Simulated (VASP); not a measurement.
Set up this calculation in VASP 6.6.1, as the native input.

* Task: single point
* Functional: PBEsol
* Potentials or basis: VASP PAW PBE potentials, release 64 (In_d, Sb)
* Cutoff: 500 eV
* k mesh: 12 × 12 × 12
* Occupations: gaussian, width 0.1 eV
* Spin: no spin polarisation
* Dipole correction: no
* Further INCAR settings: ALGO = Normal; EDIFF = 1e-06; NBANDS = 16

The structure of InSb lies in POSCAR:

```
InSb
1.0
    0.0000000000      3.2597209989      3.2597209989
    3.2597209989      0.0000000000      3.2597209989
    3.2597209989      3.2597209989      0.0000000000
In Sb
1 1
Direct
    0.0000000000      0.0000000000      0.0000000000
    0.2500000000      0.2500000000      0.2500000000
```

One way to write it, as run:

INCAR

```
SYSTEM = InSb
PREC     = Accurate       ! precision mode
ENCUT    = 500            ! plane-wave cutoff, eV
EDIFF    = 1E-6           ! SCF threshold, eV
ISMEAR   = 0              ! smearing method
SIGMA    = 0.1            ! smearing width, eV
LREAL    = .False.        ! projectors in reciprocal space
LASPH    = .True.         ! aspherical terms in the spheres
NELM     = 120            ! most SCF steps
ALGO     = Normal         ! electronic algorithm
ISIF     = 2              ! what is computed and relaxed
LWAVE    = .False.        ! write WAVECAR
LCHARG   = .True.         ! write CHGCAR
GGA      = PS             ! functional
LELF     = .True.         ! ELF
LVHAR    = .True.       
NBANDS   = 16             ! bands
GGA_COMPAT= .False.
```

KPOINTS

```
regular mesh
0
Gamma
  12 12 12
  0 0 0
```

Potentials or basis: VASP PAW PBE potentials, release 64 (In_d, Sb).

Run with:

```bash
$ cat potpaw_PBE.64/In_d/POTCAR potpaw_PBE.64/Sb/POTCAR > POTCAR
$ mpirun -np 1 vasp_std > vasp.out
```

It gave:

```json
{"Pressure": "0.0 GPa", "Band gap on the k mesh": "zero (filled and empty bands touch)"}
```

Caveat: semilocal functionals underestimate gaps, and a narrow one can read as zero; the PAW data sets were made with another functional, which shifts forces and pressure a little; spin-orbit coupling is left out, which moves the levels of the heavy elements.

It took 76 s on 1 thread of Intel Xeon 8481C (shared host), peak memory 0.25 GiB.
